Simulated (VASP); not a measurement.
# Ga8HN8 (a cell with a defect) in VASP: notebook

Runs on Ga8HN8 (a cell with a defect). Level: PBE. Tasks: single point.

All numbers are computed with VASP 6.6.1; they aren't measurements. Logs are shortened: lines on timing, memory, paths and dates and some standing lists are left out, and cuts for length are marked.

### Step 1. The cell of the first run

The cell holds a defect, 17 atoms: a = 6.433 Å, b = 6.433 Å, c = 6.433 Å, α = 60.00°, β = 60.00°, γ = 60.00°.

### Step 2. Single point, PBE (with an interstitial atom, then relaxed in part)

INCAR

```
PREC     = Accurate       # precision mode
ENCUT    = 520            # plane-wave cutoff, eV
EDIFF    = 1E-6           # SCF threshold, eV
ISMEAR   = 0              # smearing method
SIGMA    = 0.02           # smearing width, eV
LREAL    = Auto         
LASPH    = True           # aspherical terms in the spheres
NELM     = 60             # most SCF steps
ALGO     = Normal         # electronic algorithm
ISIF     = 2              # what is computed and relaxed
LWAVE    = False          # write WAVECAR
LCHARG   = True           # write CHGCAR
GGA      = PE             # functional
LELF     = True           # ELF
LVHAR    = True         
NBANDS   = 86             # bands
NELECT   = 144.0
```

KPOINTS

```
Automatic mesh
0
Gamma
  3 3 3
```

POSCAR

```
Ga8HN8
1.0
    4.5484769843      0.0000000000      4.5484769843
    0.0000000000     -4.5484769843      4.5484769843
    4.5484769843     -4.5484769843      0.0000000000
Ga N H
8 8 1
Direct
    0.0234539171      0.4903373943      0.4909553643
    0.0034742973      0.0023327843      0.4976800833
    0.4986269185      0.4974806124      0.4981306488
    0.4914593383      0.0223170055      0.4909868956
    0.0034630992      0.4970431323      1.0029689492
    0.0024064670      0.0012997487      1.0019269031
    0.4914407487      0.4903503172      1.0229617666
    0.4981663489      0.0023409741      1.0029883594
    0.1251076651      0.6268256716      0.1246224098
    0.1264630113      0.1253376918      0.1259758312
    0.6274211657      0.6263055130      0.1295676163
    0.6279295978      0.1240070982      0.1246428475
    0.1300595218      0.6262980703      0.6269305878
    0.1251196578      0.1239986688      0.6274513247
    0.6413024531      0.6401923476      0.6408212680
    0.6274315542      0.1289245478      0.6269484414
    0.7077607447      0.7065164478      0.7072232558
```

Potentials or basis: VASP PAW PBE potentials, release 64 (Ga_d, N, H).

The run is started by

```
cat potpaw_PBE.64/Ga_d/POTCAR potpaw_PBE.64/N/POTCAR potpaw_PBE.64/H/POTCAR > POTCAR
mpirun -np 1 vasp_std > vasp.out
```

OUTCAR:

```text
PREC = Accurate
   ENCUT = 520
   EDIFF = 1E-6
   ISMEAR = 0
   LREAL = Auto
   LASPH = True
   NELM = 60
   ISIF = 2
   GGA = PE
   NELECT = 144.0

 ion  position               nearest neighbor table
   1  0.023  0.490  0.491-   9 1.93  14 1.93  13 1.99  15 2.02
   2  0.003  0.002  0.498-  10 1.95  14 1.96  13 1.98  16 1.98
   3  0.499  0.497  0.498-  16 1.94  11 1.94  13 1.94  15 2.25
   4  0.491  0.022  0.491-  14 1.93  12 1.93  16 1.99  15 2.02
   5  0.003  0.497  0.003-  10 1.95   9 1.96  13 1.98  11 1.98
   6  0.002  0.001  0.002-  10 1.95   9 1.97  14 1.97  12 1.97
   7  0.491  0.490  0.023-   9 1.93  12 1.93  11 1.99  15 2.02
   8  0.498  0.002  0.003-  10 1.95  12 1.96  11 1.98  16 1.98
   9  0.125  0.627  0.125-   7 1.93   1 1.93   5 1.96   6 1.97
  10  0.126  0.125  0.126-   8 1.95   2 1.95   5 1.95   6 1.95
  11  0.627  0.626  0.130-   3 1.94   8 1.98   5 1.98   7 1.99
  12  0.628  0.124  0.125-   7 1.93   4 1.93   8 1.96   6 1.97
  13  0.130  0.626  0.627-   3 1.94   2 1.98   5 1.98   1 1.99
  14  0.125  0.124  0.627-   4 1.93   1 1.93   2 1.96   6 1.97
  15  0.641  0.640  0.641-  17 1.05   4 2.02   7 2.02   1 2.02   3 2.25
  16  0.627  0.129  0.627-   3 1.94   8 1.98   2 1.98   4 1.99
  17  0.708  0.707  0.707-  15 1.05

  LATTYP: Found a face centered cubic cell.
 ALAT       =     9.0969539686

  Lattice vectors:

 A1 = (   4.5484769843,   0.0000000000,   4.5484769843)
 A2 = (   0.0000000000,  -4.5484769843,   4.5484769843)
 A3 = (   4.5484769843,  -4.5484769843,   0.0000000000)

Analysis of symmetry for initial positions (statically):
=====================================================================
 Subroutine PRICEL returns:
 Original cell was already a primitive cell.

 Routine SETGRP: Setting up the symmetry group for a
 face centered cubic supercell.

 Subroutine GETGRP returns: Found  1 space group operations
 (whereof  1 operations were pure point group operations)
 out of a pool of 48 trial point group operations.

The static configuration has the point symmetry C_1 .

Analysis of symmetry for dynamics (positions and initial velocities):
=====================================================================
 Subroutine PRICEL returns:
 Original cell was already a primitive cell.

 Routine SETGRP: Setting up the symmetry group for a
 face centered cubic supercell.

 Subroutine GETGRP returns: Found  1 space group operations
 (whereof  1 operations were pure point group operations)
 out of a pool of 48 trial point group operations.

The dynamic configuration has the point symmetry C_1 .

 Subroutine INISYM returns: Found  1 space group operations
 (whereof  1 operations are pure point group operations),
 and found     1 'primitive' translations

----------------------------------------------------------------------------------------

                                     Primitive cell

  volume of cell :     188.2036

  direct lattice vectors                    reciprocal lattice vectors
     4.548476984  0.000000000  4.548476984     0.109926906  0.109926906  0.109926906
     0.000000000 -4.548476984  4.548476984    -0.109926906 -0.109926906  0.109926906
     4.548476984 -4.548476984  0.000000000     0.109926906 -0.109926906 -0.109926906

  length of vectors
     6.432517839  6.432517839  6.432517839     0.190398986  0.190398986  0.190398986

  position of ions in fractional coordinates (direct lattice)
     0.023453917  0.490337394  0.490955364
     0.003474297  0.002332784  0.497680083
     0.498626919  0.497480612  0.498130649
     0.491459338  0.022317005  0.490986896
     0.003463099  0.497043132  0.002968949
     0.002406467  0.001299749  0.001926903
[... 9 lines left out ...]
     0.627431554  0.128924548  0.626948441
     0.707760745  0.706516448  0.707223256

  ion indices of the primitive-cell ions
   primitive index   ion index
                 1           1
                 2           2
                 3           3
                 4           4
                 5           5
                 6           6
[... 9 lines left out ...]
                16          16
                17          17

----------------------------------------------------------------------------------------

 KPOINTS: Automatic mesh

Automatic generation of k-mesh.
 Grid dimensions read from file:
 generate k-points for:    3    3    3

 Generating k-lattice:

  Cartesian coordinates                     Fractional coordinates (reciprocal lattice)
     0.036642302  0.036642302  0.036642302     0.333333333  0.000000000  0.000000000
    -0.036642302 -0.036642302  0.036642302     0.000000000  0.333333333  0.000000000
     0.036642302 -0.036642302 -0.036642302     0.000000000  0.000000000  0.333333333

  Length of vectors
     0.063466329  0.063466329  0.063466329

  Shift w.r.t. Gamma in fractional coordinates (k-lattice)
     0.000000000  0.000000000  0.000000000

 Subroutine IBZKPT returns following result:
 ===========================================

 Found     14 irreducible k-points:

 Following reciprocal coordinates:
            Coordinates               Weight
  0.000000  0.000000  0.000000      1.000000
  0.333333  0.000000  0.000000      2.000000
  0.000000  0.333333  0.000000      2.000000
  0.000000  0.000000  0.333333      2.000000
  0.333333  0.333333  0.333333      2.000000
  0.333333  0.333333  0.000000      2.000000
  0.000000  0.333333  0.333333      2.000000
  0.333333  0.000000  0.333333      2.000000
 -0.333333  0.333333  0.000000      2.000000
  0.000000 -0.333333  0.333333      2.000000
  0.333333  0.000000 -0.333333      2.000000
  0.333333  0.333333 -0.333333      2.000000
 -0.333333  0.333333 -0.333333      2.000000
  0.333333 -0.333333 -0.333333      2.000000
   k-points           NKPTS =     14   k-points in BZ     NKDIM =     14   number of bands    NBANDS=     86
   number of dos      NEDOS =    301   number of ions     NIONS =     17
   total plane-waves  NPLWV = 110592
   dimension x,y,z NGX =    48 NGY =   48 NGZ =   48
   dimension x,y,z NGXF=    96 NGYF=   96 NGZF=   96
   ions per type =               8   8   1
   NGX,Y,Z   is equivalent  to a cutoff of  12.41, 12.41, 12.41 a.u.
   NGXF,Y,Z  is equivalent  to a cutoff of  24.81, 24.81, 24.81 a.u.
 SYSTEM =  unknown system
   PREC   = accura    normal or accurate (medium, high low for compatibility)
   ISTART =      0    job   : 0-new  1-cont  2-samecut
   ICHARG =      2    charge: 1-file 2-atom 10-const
   ISPIN  =      1    spin polarized calculation?
   LNONCOLLINEAR =      F non collinear calculations
   LSORBIT =      F    spin-orbit coupling
   LASPH  =      T    aspherical Exc in radial PAW
   ENCUT  =  520.0 eV  38.22 Ry    6.18 a.u.  11.96 11.96 11.96*2*pi/ulx,y,z
   NELM   =     60;   NELMIN=  2; NELMDL= -5     # of ELM steps
   EDIFF  = 0.1E-05   stopping-criterion for ELM
   LREAL  =      T    real-space projection
   EDIFFG = 0.1E-04   stopping-criterion for IOM
   NSW    =      0    number of steps for IOM
   IBRION =     -1    ionic relax: 0-MD 1-quasi-New 2-CG
   NFREE  =      0    steps in history (QN), initial steepest desc. (CG)
   ISIF   =      2    stress and relaxation
   ISYM   =      2    0-nonsym 1-usesym 2-fastsym
   POTIM  = 0.5000    time-step for ionic-motion
   TEBEG  =    0.0;   TEEND  =   0.0 temperature during run
   PSTRESS=    0.0 pullay stress
   NELECT =     144.0000    total number of electrons
   NUPDOWN=      -1.0000    fix difference up-down
   EMIN   =  10.00;   EMAX   =-10.00  energy-range for DOS
   EFERMI =   0.00;   METHOD = LEGACY
   ISMEAR =     0;   SIGMA  =   0.02  broadening in eV -4-tet -1-fermi 0-gaus
   EFERMI_NEDOS =   21; number of points for ismear=-14 and -15
   IALGO  =     38    algorithm
   IMIX   =      4    mixing-type and parameters
     AMIX     =   0.40;   BMIX     =  1.00
     AMIX_MAG =   1.60;   BMIX_MAG =  1.00
  volume/ion in A,a.u.               =      11.07        74.71
  Fermi-wavevector in a.u.,A,eV,Ry     =   1.497337  2.829557 30.504523  2.242019
  Thomas-Fermi vector in A             =   2.609238
   LORBIT       =      0    0 simple, 1 ext, 2 COOP (PROOUT), +10 PAW based schemes
   GGA     = PE    functional components
   LHFCALC =     F    Hartree Fock is set to
   AEXX    =    0.0000 exact exchange contribution
   IVDW    =     0    specifies the selected vdW correction
   LEPSILON=     F    determine dielectric tensor
   LRPA    =     F    only Hartree local field effects (RPA)
 non-spin polarized calculation
 Gauss-broadening in eV      SIGMA  =   0.02
  energy-cutoff  :      520.00
  volume of cell :      188.20
 maximum number of plane-waves:      5066
   NGX = 23   NGY = 23   NGZ = 23

 number of electron     144.0000009 magnetization

 Free energy of the ion-electron system (eV)
  ---------------------------------------------------
  ext. energy  EPLUGINS =         0.00000000
  ---------------------------------------------------
  free energy    TOTEN  =      -105.68014938 eV

  energy without entropy =     -105.68014938  energy(sigma->0) =     -105.68014938

 E-fermi :   5.0937     XC(G=0): -11.5053

 val. band max:        4.9979006193   @ k =   0.0000   0.0000   0.0000
 cond. band min:       6.5301337445   @ k =   0.0000   0.0000   0.0000
 fundamental gap:      1.5322331252
 Fermi energy:         5.0936911817

 k-point     1 :       0.0000    0.0000    0.0000
  band No.  band energies     occupation
      1     -11.5128      2.00000
      2     -10.3854      2.00000
      3      -9.8983      2.00000
      4      -9.8982      2.00000
      5      -9.8834      2.00000
      6      -9.7295      2.00000
[... 76 lines left out ...]
     83      11.7218      0.00000
     84      13.3508      0.00000

 k-point     2 :       0.3333    0.0000    0.0000
  band No.  band energies     occupation
      1     -11.4190      2.00000
      2     -10.2740      2.00000
      3      -9.9752      2.00000
      4      -9.8517      2.00000
      5      -9.8322      2.00000
      6      -9.7528      2.00000
[... 1033 lines left out ...]
     83      12.3936      0.00000
     84      12.5649      0.00000

 k-point    14 :       0.3333   -0.3333   -0.3333
  band No.  band energies     occupation
      1     -11.3680      2.00000
      2     -10.0954      2.00000
      3      -9.9945      2.00000
      4      -9.9143      2.00000
      5      -9.8429      2.00000
      6      -9.7714      2.00000
[... 76 lines left out ...]
     83      12.3937      0.00000
     84      12.5720      0.00000
 [bands above 84 left out]

------------------------ aborting loop because EDIFF is reached ----------------------------------------

  FORCE on cell =-STRESS in cart. coord.  units (eV):
  Direction    XX          YY          ZZ          XY          YZ          ZX
  --------------------------------------------------------------------------------------
  -------------------------------------------------------------------------------------
  Total       -6.0087280     -6.0083256     -6.0089623      1.6604026      1.6630465     -1.6602676
  in kB      -51.1522951    -51.1488698    -51.1542897     14.1350058     14.1575129    -14.1338565
  external PRESSURE =     -51.1518182 kB  Pullay stress =       0.0000000 kB

 VOLUME and BASIS-vectors are now :
 -----------------------------------------------------------------------------
  energy-cutoff  :      520.00
  volume of cell :      188.20
      direct lattice vectors                 reciprocal lattice vectors
     4.548476984  0.000000000  4.548476984     0.109926906  0.109926906  0.109926906
     0.000000000 -4.548476984  4.548476984    -0.109926906 -0.109926906  0.109926906
     4.548476984 -4.548476984  0.000000000     0.109926906 -0.109926906 -0.109926906

 POSITION                                       TOTAL-FORCE (eV/Angst)
 -----------------------------------------------------------------------------------
      2.33978     -4.46339      2.33697         0.007850      0.022987      0.007147
      2.27949     -2.27430      0.02641         0.001048     -0.000101      0.006640
      4.53373     -4.52851      4.53077        -0.009201      0.008921     -0.008880
      4.46863     -2.33475      2.33690        -0.024105     -0.008048      0.008028
      0.02926     -2.27429      2.27654         0.007075     -0.000711      0.000668
      0.01971     -0.01468      0.01686        -0.002225      0.000771     -0.001385
[... 9 lines left out ...]
      5.70552     -3.43807      3.44027         0.003963     -0.001031      0.001219
      6.43602     -6.43036      6.43281         0.020297     -0.021317      0.021030
 -----------------------------------------------------------------------------------
    total drift:                                0.003930     -0.001950      0.000278

  FREE ENERGIE OF THE ION-ELECTRON SYSTEM (eV)
  ---------------------------------------------------
  free  energy   TOTEN  =      -105.6801493829 eV

  energy  without entropy=     -105.6801493829  energy(sigma->0) =     -105.68014938
```

Run time: 10 min. Hardware: 1 thread of Intel Xeon Platinum 8488C (Sapphire Rapids), shared host; peak memory 0.37 GiB.

What came out:

```
Free energy   : -105.6801 eV
Largest force : 0.036 eV/Å
```

Forces in eV/Å, atoms in the order of the input:
```
Ga   0.008  0.023  0.007
Ga   0.001  0.000  0.007
Ga  -0.009  0.009 -0.009
Ga  -0.024 -0.008  0.008
Ga   0.007 -0.001  0.001
Ga  -0.002  0.001 -0.001
Ga   0.008 -0.008 -0.023
Ga   0.001 -0.006  0.000
N    0.002 -0.001  0.001
N    0.000  0.000  0.000
N    0.002 -0.001  0.003
N    0.001 -0.002  0.001
N    0.002 -0.003  0.002
N    0.001 -0.001  0.002
N   -0.021  0.021 -0.021
N    0.004 -0.001  0.001
H    0.020 -0.021  0.021
```

Levels at points of the mesh, in eV from the Fermi level:
```
           k point  band 70  band 71  band 72  band 73  band 74  band 75
(0.00, 0.00, 0.00)    -0.17    -0.10    -0.10     1.44     2.81     3.55
```

Caveat: the cell carries a net charge on a neutralising background, which shifts energy and pressure; the cell differs from its parent crystal (with an interstitial atom, then relaxed in part); the cell is charged against a uniform background, so pressure and absolute levels hang on convention.

### Step 3. Single point, PBE

INCAR

```
SYSTEM = Ga8HN8
PREC = Accurate
ENCUT = 520
EDIFF = 1E-6
ISMEAR = 0
SIGMA = 0.02
LREAL = Auto
LASPH = .True.
NELM = 60
ALGO = Normal
ISIF = 2
LWAVE = .False.
LCHARG = .False.
GGA = PE
NBANDS = 86
NELECT = 144.0
```

KPOINTS

```
Automatic mesh
0
Gamma
  3 3 3
  0 0 0
```

POSCAR

```
Ga8HN8
1.0
    4.5484769843      0.0000000000      4.5484769843
    0.0000000000     -4.5484769843      4.5484769843
    4.5484769843     -4.5484769843      0.0000000000
Ga N H
8 8 1
Direct
    0.0210401197      0.4890385304      0.4890266583
    0.0010604649      0.0010338625      0.4957513268
    0.4962131298      0.4961816907      0.4962019172
    0.4890455657      0.0210181343      0.4890580974
    0.0010492523      0.4957442915      1.0010402418
   -0.0000073651      0.0000007695      0.9999981347
    0.4890269881      0.4890513919      1.0210329779
    0.4957526459      0.0010419971      1.0010595889
    0.1226938164      0.6255267444      0.1226935965
    0.1240491052      0.1240387721      0.1240471265
    0.6250073398      0.6250066802      0.1276388782
    0.6255157517      0.1227083267      0.1227140429
    0.1276456937      0.6249992052      0.6250018434
    0.1227059084      0.1226997525      0.6255225672
    0.6388885796      0.6388934164      0.6388925370
    0.6250176729      0.1276256870      0.6250196516
    0.7053468691      0.7052175950      0.7052945439
```

Potentials or basis: VASP PAW PBE potentials, release 64 (Ga_d, N, H).

The run is started by

```
cat potpaw_PBE.64/Ga_d/POTCAR potpaw_PBE.64/N/POTCAR potpaw_PBE.64/H/POTCAR > POTCAR
mpirun -np 1 vasp_std > vasp.out
```

Wall time 9.2 min (1 thread of Intel Xeon Platinum 8488C (Sapphire Rapids), shared host); peak memory 0.39 GiB.

It converged, with:

```
Free energy   : -105.6800 eV
Largest force : 0.036 eV/Å
```

Forces on the atoms (eV/Å):
```
Ga   0.007  0.023  0.006
Ga   0.000 -0.001  0.005
Ga  -0.008  0.008 -0.008
Ga  -0.022 -0.007  0.007
Ga   0.005 -0.001  0.000
Ga  -0.001  0.001 -0.001
Ga   0.007 -0.006 -0.022
Ga   0.000 -0.005  0.001
N    0.002 -0.001  0.001
N    0.000 -0.001  0.000
N    0.002 -0.002  0.004
N    0.001 -0.002  0.001
N    0.002 -0.004  0.002
N    0.001 -0.001  0.002
N   -0.020  0.021 -0.021
N    0.004 -0.002  0.002
H    0.020 -0.021  0.021
```

Levels at points of the mesh, in eV from the Fermi level:
| k point | band 69 | band 70 | band 71 | band 72 | band 73 | band 74 | band 75 | band 76 |
| --- | --- | --- | --- | --- | --- | --- | --- | --- |
| (0.00, 0.00, 0.00) | -0.92 | -0.17 | -0.10 | -0.10 | 1.44 | 2.81 | 3.55 | 3.55 |

Caveat: the cell carries a net charge on a neutralising background, which shifts energy and pressure; the cell is charged against a uniform background, so pressure and absolute levels hang on convention.
